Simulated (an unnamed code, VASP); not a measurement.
Given: the input of a run of the unnamed code on RbCl.

The input input.yaml:

```yaml
crystal:
  lattice:
    - [0.0, 3.2520261836, 3.2520261836]
    - [3.2520261836, 0.0, 3.2520261836]
    - [3.2520261836, 3.2520261836, 0.0]
  atoms:
    - { symbol: Rb, position: [0.0, 0.0, 0.0] }
    - { symbol: Cl, position: [0.5, 0.5, 0.5] }
kpoints:
  mp_grid: { grid: [7, 7, 7] }
scf:
  occupations: { method: fermi_dirac, width: 0.05 }
hamiltonian:
  xc: pbesol
  dispersion: d3bj
  pseudopotentials: { kind: all_electron, lapw: { basis_error: 0.001 } }
output:
  forces: true
  stress: true
  eigenvalues: true
```

Potentials or basis: all-electron LAPW, scalar-relativistic.

The run is started by

```bash
$ dft run input.yaml --threads 1 --pin off --max-ram 3072MiB --backend cpu --events-out ev --progress --plain --runs-dir out
```

Q: Translate it to VASP 6.6.1. Potentials there: VASP PAW PBE potentials, release 64 (Rb_sv, Cl).

A: As run (the cutoff follows the program's own potentials):

INCAR

```
SYSTEM = RbCl
PREC = Accurate
ENCUT = 500
EDIFF = 1E-6
ISMEAR = -1
SIGMA = 0.05
LREAL = .False.
LASPH = .True.
NELM = 120
ALGO = Normal
ISIF = 2
LWAVE = .False.
LCHARG = .False.
GGA = PS
IVDW = 12
NBANDS = 15
GGA_COMPAT = .False.
```

KPOINTS

```
regular mesh
0
Gamma
  7 7 7
  0 0 0
```

File POSCAR:

```
RbCl
1.0
    0.0000000000      3.2520261836      3.2520261836
    3.2520261836      0.0000000000      3.2520261836
    3.2520261836      3.2520261836      0.0000000000
Rb Cl
1 1
Direct
    0.0000000000      0.0000000000      0.0000000000
    0.5000000000      0.5000000000      0.5000000000
```

Potentials or basis: VASP PAW PBE potentials, release 64 (Rb_sv, Cl).

The run is started by

```console
$ cat potpaw_PBE.64/Rb_sv/POTCAR potpaw_PBE.64/Cl/POTCAR > POTCAR
$ mpirun -np 1 vasp_std > vasp.out
```

Both were run:

|  | VASP | unnamed code | unnamed code less VASP |
| --- | --- | --- | --- |
| gap on the k mesh at the Fermi level (eV) | 4.95 | 4.95 | +0.005 |
| least direct gap on the mesh (eV) | 4.95 | 4.95 | +0.005 |
| pressure (GPa) | -0.6 | -0.7 | -0.02 |

VASP's potentials were made for PBE, not for PBEsol. The unnamed code ran all-electron here, and VASP with PAW potentials.

Run times:

|  | unnamed code | VASP |
| --- | --- | --- |
| wall time | 2.9 s | not given |
| run on | 1 thread | 1 core |
| processor | Arm Neoverse V2 | AMD EPYC 7R13 |
| launch command | `dft run input.yaml --threads 1 --pin off --max-ram 3072MiB --backend cpu --events-out ev --progress --plain --runs-dir out` | `mpirun -np 1 vasp_std > vasp.out` |

Each run was timed once on a host shared with other jobs, which can slow it. A run may also have computed things that aren't shown. The unnamed code was a development build. These times show the scale of the cost.
